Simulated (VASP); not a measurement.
A run of VASP 6.6.1 is set up as follows.

Contents of INCAR:

```
SYSTEM = Cd2SeO
PREC = Accurate
ENCUT = 600
EDIFF = 1E-6
ISMEAR = -1
SIGMA = 0.02
LREAL = .False.
LASPH = .True.
NELM = 120
ALGO = Normal
ISIF = 2
LWAVE = .False.
LCHARG = .True.
GGA = PE
LELF = .True.
LVHAR = .True.
NBANDS = 26
GGA_COMPAT = .False.
```

The input KPOINTS:

```
Automatic mesh
0
Gamma
  4 4 4
  0.5 0.5 0.5
```

Contents of POSCAR:

```
Cd2SeO
1.0
    4.0169407250      0.0000000000      0.0000000000
    0.0000000000      4.0169407250      0.0000000000
    0.0000000000      0.0000000000      5.3610941230
O Cd Se
1 2 1
Direct
    0.0000000000      0.0000000000      0.0000000000
    0.0000000000      0.5000000000      0.8125683485
    0.5000000000      0.0000000000      0.1874316515
    0.5000000000      0.5000000000      0.5000000000
```

Potentials or basis: VASP PAW PBE potentials, release 64 (O, Cd, Se).

Launch:

```console
$ cat potpaw_PBE.64/O/POTCAR potpaw_PBE.64/Cd/POTCAR potpaw_PBE.64/Se/POTCAR > POTCAR
$ mpirun -np 1 vasp_std > vasp.out
```

(1) What does it give for the largest force?

(2) What does it give for the pressure?

## Answers

(1) 0.138 eV/Å.

(2) 2.8 GPa.

The PBE single point behind this (4 atoms in its input) took 20 s on one MPI rank of Intel Xeon 8481C. The host was shared with other jobs.
